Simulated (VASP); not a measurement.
A run of VASP 6.6.1 is set up as follows.

Contents of INCAR:

```
PREC = Accurate ; ENCUT = 520
EDIFF = 1E-7 ; ISMEAR = -1
SIGMA = 0.1 ; LREAL = False
LASPH = True ; NELM = 80
ALGO = Normal ; ISIF = 2
LWAVE = False ; LCHARG = False
GGA = PE ; NBANDS = 17
```

File KPOINTS:

```
Automatic mesh
0
Gamma
  11 11 11
```

File POSCAR:

```
TePb
1.0
    0.0000000000      3.4134276877      3.4134276877
    3.4134276877      0.0000000000      3.4134276877
    3.4134276877      3.4134276877      0.0000000000
Pb Te
1 1
Direct
    0.0000000000      0.0000000000      0.0000000000
    0.2500000000      0.2500000000      0.2500000000
```

Potentials or basis: VASP PAW PBE potentials, release 64 (Pb_d, Te).

Run with:

```sh
$ cat potpaw_PBE.64/Pb_d/POTCAR potpaw_PBE.64/Te/POTCAR > POTCAR
$ mpirun -np 1 vasp_std > vasp.out
```

Task: What does it give for the band gap on the k mesh?

Result: 0.15 eV (least direct gap 1.01 eV).

Task: What does it give for the pressure?

Result: 8.2 GPa.

Caveat: the cell stands under pressure; spin-orbit coupling is left out, which moves the levels of the heavy elements; an odd mesh through Γ misses points on the zone boundary, where band edges can lie.

Time and hardware: the PBE single point behind this (2 atoms in its input) took 1.7 min of wall time on one MPI rank of Intel Xeon Platinum 8259CL (Skylake/Cascade Lake). The host was shared with other jobs.
